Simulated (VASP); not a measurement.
# GaSb in VASP: a series of runs

GaSb is run at these levels: PBE+D3(BJ); tasks: single point.

Program: VASP 6.6.1. These are calculated values, not measurements. Logs are shortened: lines on timing, memory, paths and dates and some standing lists are left out, and cuts for length are marked.

## (1) The cell of the first run

The cell holds a slab with vacuum, 4 atoms: a = 4.349 Å, b = 4.349 Å, c = 18.910 Å, α = 90.00°, β = 90.00°, γ = 120.00°.

## (2) Single point, PBE+D3(BJ)

File INCAR:

```
SYSTEM = GaSb
  PREC = Accurate
  ENCUT = 400
  EDIFF = 1E-6
  ISMEAR = 0
  SIGMA = 0.05
  LREAL = .False.
  LASPH = .True.
  NELM = 120
  ALGO = Normal
  ISIF = 2
  LWAVE = .False.
  LCHARG = .True.
  LDIPOL = .True.
  IDIPOL = 3
  DIPOL = 0.5 0.5 0.368
  GGA = PE
  IVDW = 12
  LELF = .True.
  LVHAR = .True.
  LVACPOTAV = .True.
  NBANDS = 26
  GGA_COMPAT = .False.
  NELMDL = -8
```

File KPOINTS:

```
regular mesh
0
Gamma
  6 6 1
  0 0 0
```

File POSCAR:

```
GaSb
1.0
    4.3491655765      0.0000000000      0.0000000000
   -2.1745827882      3.7664878745      0.0000000000
    0.0000000000      0.0000000000     18.9102903910
Ga Sb
2 2
Direct
    0.3333333333      0.6666666667      0.2752546411
    0.0000000000      1.0000000000      0.4976280214
    0.6666666667      0.3333333333      0.2379656741
    0.3333333333      0.6666666667      0.4603390543
```

Potentials or basis: VASP PAW PBE potentials, release 64 (Ga_d, Sb).

Run with:

```
> cat potpaw_PBE.64/Ga_d/POTCAR potpaw_PBE.64/Sb/POTCAR > POTCAR
> mpirun -np 1 vasp_std > vasp.out
```

OUTCAR:

```text
SYSTEM = GaSb
   PREC = Accurate
   ENCUT = 400
   EDIFF = 1E-6
   ISMEAR = 0
   LREAL = .False.
   LASPH = .True.
   NELM = 120
   ISIF = 2
   GGA = PE
   IVDW = 12
   NELMDL = -8
 IVDW          = 12

 ion  position               nearest neighbor table
   1  0.333  0.667  0.275-   3 2.61   3 2.61   3 2.61
   2  0.000  0.000  0.498-   4 2.61   4 2.61   4 2.61
   3  0.667  0.333  0.238-   1 2.61   1 2.61   1 2.61
   4  0.333  0.667  0.460-   2 2.61   2 2.61   2 2.61

  LATTYP: Found a hexagonal cell.
 ALAT       =     4.3491655765
 C/A-ratio  =     4.3480272384

  Lattice vectors:

 A1 = (   4.3491655765,   0.0000000000,   0.0000000000)
 A2 = (  -2.1745827882,   3.7664878745,   0.0000000000)
 A3 = (   0.0000000000,   0.0000000000,  18.9102903910)

Analysis of symmetry for initial positions (statically):
=====================================================================
 Subroutine PRICEL returns:
 Original cell was already a primitive cell.

 Routine SETGRP: Setting up the symmetry group for a
 hexagonal supercell.

 Subroutine GETGRP returns: Found  6 space group operations
 (whereof  6 operations were pure point group operations)
 out of a pool of 24 trial point group operations.

The static configuration has the point symmetry C_3v.

Analysis of symmetry for dynamics (positions and initial velocities):
=====================================================================
 Subroutine PRICEL returns:
 Original cell was already a primitive cell.

 Routine SETGRP: Setting up the symmetry group for a
 hexagonal supercell.

 Subroutine GETGRP returns: Found  6 space group operations
 (whereof  6 operations were pure point group operations)
 out of a pool of 24 trial point group operations.

The dynamic configuration has the point symmetry C_3v.

 Subroutine INISYM returns: Found  6 space group operations
 (whereof  6 operations are pure point group operations),
 and found     1 'primitive' translations

----------------------------------------------------------------------------------------

                                     Primitive cell

  volume of cell :     309.7710

  direct lattice vectors                    reciprocal lattice vectors
     4.349165576  0.000000000  0.000000000     0.229929163  0.132749664  0.000000000
    -2.174582788  3.766487875  0.000000000     0.000000000  0.265499328  0.000000000
     0.000000000  0.000000000 18.910290391     0.000000000  0.000000000  0.052881261

  length of vectors
     4.349165576  4.349165576 18.910290391     0.265499328  0.265499328  0.052881261

  position of ions in fractional coordinates (direct lattice)
     0.333333333  0.666666667  0.275254641
     0.000000000  0.000000000  0.497628021
     0.666666667  0.333333333  0.237965674
     0.333333333  0.666666667  0.460339054

  ion indices of the primitive-cell ions
   primitive index   ion index
                 1           1
                 2           2
                 3           3
                 4           4

----------------------------------------------------------------------------------------

 KPOINTS: regular mesh

Automatic generation of k-mesh.
 Grid dimensions read from file:
 generate k-points for:    6    6    1

 Generating k-lattice:

  Cartesian coordinates                     Fractional coordinates (reciprocal lattice)
     0.038321527  0.022124944  0.000000000     0.166666667  0.000000000  0.000000000
     0.000000000  0.044249888  0.000000000     0.000000000  0.166666667  0.000000000
     0.000000000  0.000000000  0.052881261     0.000000000  0.000000000  1.000000000

  Length of vectors
     0.044249888  0.044249888  0.052881261

  Shift w.r.t. Gamma in fractional coordinates (k-lattice)
     0.000000000  0.000000000  0.000000000

 Subroutine IBZKPT returns following result:
 ===========================================

 Found      7 irreducible k-points:

 Following reciprocal coordinates:
            Coordinates               Weight
  0.000000  0.000000  0.000000      1.000000
  0.166667 -0.000000  0.000000      6.000000
  0.333333  0.000000  0.000000      6.000000
  0.500000 -0.000000  0.000000      3.000000
  0.166667  0.166667  0.000000      6.000000
  0.333333  0.166667  0.000000     12.000000
  0.333333  0.333333  0.000000      2.000000
   k-points           NKPTS =      7   k-points in BZ     NKDIM =      7   number of bands    NBANDS=     26
   number of dos      NEDOS =    301   number of ions     NIONS =      4
   total plane-waves  NPLWV =  98784
   dimension x,y,z NGX =    28 NGY =   28 NGZ =  126
   dimension x,y,z NGXF=    56 NGYF=   56 NGZF=  252
   ions per type =               2   2
   NGX,Y,Z   is equivalent  to a cutoff of  10.70, 10.70, 11.08 a.u.
   NGXF,Y,Z  is equivalent  to a cutoff of  21.41, 21.41, 22.15 a.u.
 SYSTEM =  GaSb
   PREC   = accura    normal or accurate (medium, high low for compatibility)
   ISTART =      0    job   : 0-new  1-cont  2-samecut
   ICHARG =      2    charge: 1-file 2-atom 10-const
   ISPIN  =      1    spin polarized calculation?
   LNONCOLLINEAR =      F non collinear calculations
   LSORBIT =      F    spin-orbit coupling
   LASPH  =      T    aspherical Exc in radial PAW
   ENCUT  =  400.0 eV  29.40 Ry    5.42 a.u.   7.09  7.09 30.84*2*pi/ulx,y,z
   NELM   =    120;   NELMIN=  2; NELMDL= -8     # of ELM steps
   EDIFF  = 0.1E-05   stopping-criterion for ELM
   LREAL  =      F    real-space projection
   EDIFFG = 0.1E-04   stopping-criterion for IOM
   NSW    =      0    number of steps for IOM
   IBRION =     -1    ionic relax: 0-MD 1-quasi-New 2-CG
   NFREE  =      0    steps in history (QN), initial steepest desc. (CG)
   ISIF   =      2    stress and relaxation
   ISYM   =      2    0-nonsym 1-usesym 2-fastsym
   POTIM  = 0.5000    time-step for ionic-motion
   TEBEG  =    0.0;   TEEND  =   0.0 temperature during run
   PSTRESS=    0.0 pullay stress
   NELECT =      36.0000    total number of electrons
   NUPDOWN=      -1.0000    fix difference up-down
   EMIN   =  10.00;   EMAX   =-10.00  energy-range for DOS
   EFERMI =   0.00;   METHOD = LEGACY
   ISMEAR =     0;   SIGMA  =   0.05  broadening in eV -4-tet -1-fermi 0-gaus
   EFERMI_NEDOS =   21; number of points for ismear=-14 and -15
   IALGO  =     38    algorithm
   IMIX   =      4    mixing-type and parameters
     AMIX     =   0.40;   BMIX     =  1.00
     AMIX_MAG =   1.60;   BMIX_MAG =  1.00
  volume/ion in A,a.u.               =      77.44       522.61
  Fermi-wavevector in a.u.,A,eV,Ry     =   0.798906  1.509713  8.683919  0.638250
  Thomas-Fermi vector in A             =   1.905907
   LORBIT       =      0    0 simple, 1 ext, 2 COOP (PROOUT), +10 PAW based schemes
   GGA     = PE    functional components
   LHFCALC =     F    Hartree Fock is set to
   AEXX    =    0.0000 exact exchange contribution
   IVDW    =    12    specifies the selected vdW correction
   LEPSILON=     F    determine dielectric tensor
   LRPA    =     F    only Hartree local field effects (RPA)
 non-spin polarized calculation
 Gauss-broadening in eV      SIGMA  =   0.05
  energy-cutoff  :      400.00
  volume of cell :      309.77
 maximum number of plane-waves:      5661
   NGX = 15   NGY = 15   NGZ = 61

 number of electron      36.0000037 magnetization

 dipolmoment           0.000000      0.000000     -0.116664 electrons x Angstroem

 Free energy of the ion-electron system (eV)
  ---------------------------------------------------
  ext. energy  EPLUGINS =         0.00000000
  ---------------------------------------------------
  free energy    TOTEN  =       -13.34509691 eV

  energy without entropy =      -13.34504295  energy(sigma->0) =      -13.34506993

 E-fermi :  -1.0381     XC(G=0):  -4.1901

 val. band max:       -1.1384817682   @ k =   0.0000   0.0000   0.0000
 cond. band min:      -0.9458804614   @ k =   0.0000   0.0000   0.0000
 fundamental gap:      0.1926013068
 Fermi energy:        -1.0381336258

 k-point     1 :       0.0000    0.0000    0.0000
  band No.  band energies     occupation
      1     -16.4723      2.00000
      2     -16.4191      2.00000
      3     -16.4191      2.00000
      4     -16.3584      2.00000
      5     -16.3584      2.00000
      6     -15.7008      2.00000
[... 18 lines left out ...]
     25       3.0423      0.00000
     26       3.0423      0.00000

 k-point     2 :       0.1667   -0.0000    0.0000
  band No.  band energies     occupation
      1     -16.4680      2.00000
      2     -16.4231      2.00000
      3     -16.4192      2.00000
      4     -16.3608      2.00000
      5     -16.3542      2.00000
      6     -15.6967      2.00000
[... 18 lines left out ...]
     25       3.1749      0.00000
     26       3.4194      0.00000

 k-point     3 :       0.3333    0.0000    0.0000
  band No.  band energies     occupation
      1     -16.4591      2.00000
      2     -16.4313      2.00000
      3     -16.4195      2.00000
      4     -16.3657      2.00000
      5     -16.3456      2.00000
      6     -15.6884      2.00000
[... 18 lines left out ...]
     25       4.4436      0.00000
     26       4.6411      0.00000

 k-point     4 :       0.5000   -0.0000    0.0000
  band No.  band energies     occupation
      1     -16.4542      2.00000
      2     -16.4359      2.00000
      3     -16.4197      2.00000
      4     -16.3681      2.00000
      5     -16.3412      2.00000
      6     -15.6841      2.00000
[... 18 lines left out ...]
     25       4.6574      0.00000
     26       5.1336      0.00000

 k-point     5 :       0.1667    0.1667    0.0000
  band No.  band energies     occupation
      1     -16.4610      2.00000
      2     -16.4290      2.00000
      3     -16.4198      2.00000
      4     -16.3641      2.00000
      5     -16.3483      2.00000
      6     -15.6901      2.00000
[... 18 lines left out ...]
     25       3.5129      0.00000
     26       4.0346      0.00000

 k-point     6 :       0.3333    0.1667    0.0000
  band No.  band energies     occupation
      1     -16.4526      2.00000
      2     -16.4361      2.00000
      3     -16.4207      2.00000
      4     -16.3673      2.00000
      5     -16.3425      2.00000
      6     -15.6823      2.00000
[... 18 lines left out ...]
     25       4.2634      0.00000
     26       4.9016      0.00000

 k-point     7 :       0.3333    0.3333    0.0000
  band No.  band energies     occupation
      1     -16.4446      2.00000
      2     -16.4424      2.00000
      3     -16.4218      2.00000
      4     -16.3677      2.00000
      5     -16.3417      2.00000
      6     -15.6736      2.00000
[... 18 lines left out ...]
     25       4.7907      0.00000
     26       5.0515      0.00000

------------------------ aborting loop because EDIFF is reached ----------------------------------------

 Edisp (eV)   -0.80071

 E8    (eV) :    -0.3867

  FORCE on cell =-STRESS in cart. coord.  units (eV):
  Direction    XX          YY          ZZ          XY          YZ          ZX
  --------------------------------------------------------------------------------------
  -------------------------------------------------------------------------------------
  Total       0.07928     0.07928    -1.38994     0.00000     0.00000    -0.00000
  in kB       0.41005     0.41005    -7.18894     0.00000     0.00000    -0.00000
  external pressure =       -2.12 kB  Pullay stress =        0.00 kB

 VOLUME and BASIS-vectors are now :
 -----------------------------------------------------------------------------
  energy-cutoff  :      400.00
  volume of cell :      309.77
      direct lattice vectors                 reciprocal lattice vectors
     4.349165576  0.000000000  0.000000000     0.229929163  0.132749664  0.000000000
    -2.174582788  3.766487875  0.000000000     0.000000000  0.265499328  0.000000000
     0.000000000  0.000000000 18.910290391     0.000000000  0.000000000  0.052881261

 POSITION                                       TOTAL-FORCE (eV/Angst)
 -----------------------------------------------------------------------------------
     -0.00000      2.51099      5.20515        -0.000000      0.000000      0.408099
      0.00000      0.00000      9.41029        -0.000000     -0.000000      0.031161
      2.17458      1.25550      4.50000         0.000000     -0.000000     -0.034948
     -0.00000      2.51099      8.70515        -0.000000     -0.000000     -0.404311
 -----------------------------------------------------------------------------------
    total drift:                               -0.000002     -0.000000      0.001302

  FREE ENERGIE OF THE ION-ELECTRON SYSTEM (eV)
  ---------------------------------------------------
  free  energy   TOTEN  =       -14.1458091439 eV

  energy  without entropy=      -14.1457551851  energy(sigma->0) =      -14.14578216

 vacuum level on the upper side and lower side of the slab         2.733         4.021
```

Run time: 76 s. Hardware: 1 thread of Intel Xeon Platinum 8259CL at 2.50GHz (Skylake/Cascade Lake), shared host; peak memory 0.3 GiB.

What came out:

* Free energy: -14.1458 eV
* Largest force: 0.408 eV/Å
* Band gap on the k mesh: 0.19 eV, direct
* Dispersion energy per atom: -0.200 eV

Forces on the atoms (eV/Å):
```
Ga   0.000  0.000  0.408
Ga   0.000  0.000  0.031
Sb   0.000  0.000 -0.035
Sb   0.000  0.000 -0.404
```

Caveat: spin-orbit coupling is left out, which moves the levels of the heavy elements.

## (3) Single point, PBE+D3(BJ)

File INCAR:

```
SYSTEM = GaSb
PREC = Accurate ; ENCUT = 400
EDIFF = 1E-6 ; ISMEAR = 0
SIGMA = 0.05 ; LREAL = .FALSE.
LASPH = .TRUE. ; NELM = 120
ALGO = Normal ; ISIF = 2
LWAVE = .FALSE. ; LCHARG = .FALSE.
LDIPOL = .TRUE. ; IDIPOL = 3
DIPOL = 0.5 0.5 0.382 ; GGA = PE
IVDW = 12 ; NBANDS = 26
GGA_COMPAT = .FALSE. ; NELMDL = -8
```

File KPOINTS:

```
regular mesh
0
G
  6 6 1
  0 0 0
```

File POSCAR:

```
GaSb
1.0
    4.3491655765      0.0000000000      0.0000000000
   -2.1745827882      3.7664878745      0.0000000000
    0.0000000000      0.0000000000     18.9102903910
Ga Sb
2 2
Direct
    0.3333333333      0.6666666667      0.2752546411
    0.0000000000      1.0000000000      0.5251262771
    0.6666666667      0.3333333333      0.2379656741
    0.3333333333      0.6666666667      0.4878373100
```

Potentials or basis: VASP PAW PBE potentials, release 64 (Ga_d, Sb).

Run with:

```
> cat potpaw_PBE.64/Ga_d/POTCAR potpaw_PBE.64/Sb/POTCAR > POTCAR
> mpirun -np 1 vasp_std > vasp.out
```

It took 69 s on 1 thread of Intel Xeon Platinum 8259CL at 2.50GHz (Skylake/Cascade Lake), shared host; peak memory 0.3 GiB.

It converged, with:

* Free energy: -13.9825 eV
* Largest force: 0.244 eV/Å
* Band gap on the k mesh: 0.23 eV, direct
* Dispersion energy per atom: -0.184 eV

Forces in eV/Å, atoms in the order of the input:
```
Ga   0.000  0.000  0.231
Ga   0.000  0.000 -0.004
Sb   0.000  0.000  0.017
Sb   0.000  0.000 -0.244
```

Levels at points of the mesh, in eV from the valence-band top:
```
           k point  band 15  band 16  band 17  band 18  band 19  band 20  band 21  band 22
(0.00, 0.00, 0.00)    -0.72    -0.72     0.00     0.00     0.23     0.92     2.12     3.50
(0.50, 0.00, 0.00)    -2.05    -1.43    -1.34    -0.61     0.62     1.35     1.58     2.35
```

Caveat: spin-orbit coupling is left out, which moves the levels of the heavy elements.
